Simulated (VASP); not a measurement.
A run of VASP 6.6.1 is set up as follows.

Contents of INCAR:

```
ALGO = Normal ; EDIFF = 1E-6
EDIFFG = -0.025 ; ENCUT = 600
GGA = PE ; IBRION = 2
ISIF = 3 ; ISMEAR = 0
LASPH = True ; LCHARG = False
LREAL = False ; LWAVE = False
NELM = 80 ; NSW = 80
PREC = Accurate ; SIGMA = 0.2
```

Contents of KPOINTS:

```
k-points
0
Gamma
  6 6 2
```

The input POSCAR:

```
TiSi6Mo
1.0
    3.3702303612      0.0151302394     -0.0015383729
    0.0151302394      3.3134266085      0.0280774890
   -0.0047238532      0.0862170227     10.0438044919
Ti Si Mo
1 6 1
Direct
    0.0592754398     -0.0347789444      0.0172937959
    0.5177916909      0.4934172519      0.8796839597
    0.5130314944      0.5150602021      0.1375198327
   -0.0513053658     -0.0414539669      0.7260044249
   -0.0400886719      0.0456685918      0.2535896162
    0.5446352433      0.5013794842      0.6101007908
    0.5015813012      0.5129470498      0.3691542946
   -0.0449211319      1.0077603316      0.5066532853
```

Potentials or basis: VASP PAW PBE potentials, release 64 (Ti_sv, Si, Mo_sv).

Run with:

```console
$ cat potpaw_PBE.64/Ti_sv/POTCAR potpaw_PBE.64/Si/POTCAR potpaw_PBE.64/Mo_sv/POTCAR > POTCAR
$ mpirun -np 1 vasp_std > vasp.out
```

(1) Estimate the space group after relaxing (to 0.1 Å).

(2) What does it give for the relaxed volume?

(3) Estimate the band gap on the k mesh.

(4) Estimate the relaxed cell.

## Answers

(1) Pm (No. 6).

(2) 14.17 Å³/atom.

(3) zero (bands 25 and 26 overlap by 2.23 eV).

(4) a = 3.335 Å, b = 3.333 Å, c = 10.199 Å, α = 89.97°, β = 89.99°, γ = 90.02°.

The PBE cell relaxation behind this (8 atoms in its input) took 44 min on one MPI rank of Intel Xeon Platinum 8375C (Ice Lake). The host was shared with other jobs.
